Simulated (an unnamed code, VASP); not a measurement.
## One calculation of GaH, two programs

The input INCAR:

```
ALGO = Normal ; EDIFF = 1E-6
ENCUT = 500 ; GGA = PE
GGA_COMPAT = F ; ISIF = 2
ISMEAR = 0 ; LASPH = T
LCHARG = F ; LREAL = F
LWAVE = F ; NBANDS = 14
NELM = 120 ; PREC = Accurate
SIGMA = 0.1
```

File KPOINTS:

```
k-points
0
Gamma
  6 6 6
```

The input POSCAR:

```
GaH
1.0
    2.8404963821      0.0000000000      0.0000000000
   -1.4202481910      2.4599420262      0.0000000000
    0.0000000000      0.0000000000      3.3165067874
Ga H
1 1
Direct
    0.0000000000      0.0000000000      0.5000000000
    0.0000000000      0.0000000000      0.0000000000
```

Input for the unnamed code:

```yaml
crystal:
  lattice:
    - [2.8404963821, 0.0, 0.0]
    - [-1.420248191, 2.4599420262, 0.0]
    - [0.0, 0.0, 3.3165067874]
  atoms:
    - { symbol: Ga, position: [0.0, 0.0, 0.5] }
    - { symbol: H, position: [0.0, 0.0, 0.0] }
basis:
  ecutwfc: 420
kpoints:
  mp_grid: { grid: [6, 6, 6] }
hamiltonian:
  xc: pbe
scf:
  occupations: { method: gaussian, width: 0.1 }
  lower_state_search: "off"
output:
  forces: true
  stress: true
  eigenvalues: true
```

Alike in both runs: task single point; functional PBE; k mesh 6 × 6 × 6; occupations gaussian, width 0.1 eV; no spin polarisation.

```csv
,VASP,unnamed code
version,VASP 6.6.1,unnamed code
potentials or method,"VASP PAW PBE potentials, release 64 (Ga_d, H)","scalar-relativistic, plane waves, PAW"
plane-wave cutoff (eV),500,420
valence electrons in the cell,14,14
```

The unnamed code gave:

- gap on the k mesh at the Fermi level (eV): none
- pressure (GPa): 4.4
- traceless stress, the component that is largest in VASP (GPa): 14.52

Task: Estimate VASP's values.

Result: gap on the k mesh at the Fermi level (eV): none; pressure (GPa): 4.3; traceless stress, the component that is largest in VASP (GPa): 14.52.

A gap of «none» marks a metal or a gap that the smearing closes.

The k mesh is coarse, so the values compare programs but aren't converged.

Run times:

|  | unnamed code | VASP |
| --- | --- | --- |
| wall time | 0.73 s | not given |
| run on | 1 thread | 1 core |
| processor | Arm Neoverse V1 | Intel Xeon 8259CL |
| launch command | `dft run input.yaml --threads 1 --pin off --max-ram 2560MiB --backend cpu --events-out ev --progress --plain --runs-dir out` | `mpirun -np 1 vasp_std > vasp.out` |

Each run was timed once on a shared host, so it is rough. A run may also have computed things that aren't shown. The unnamed code was a development build.
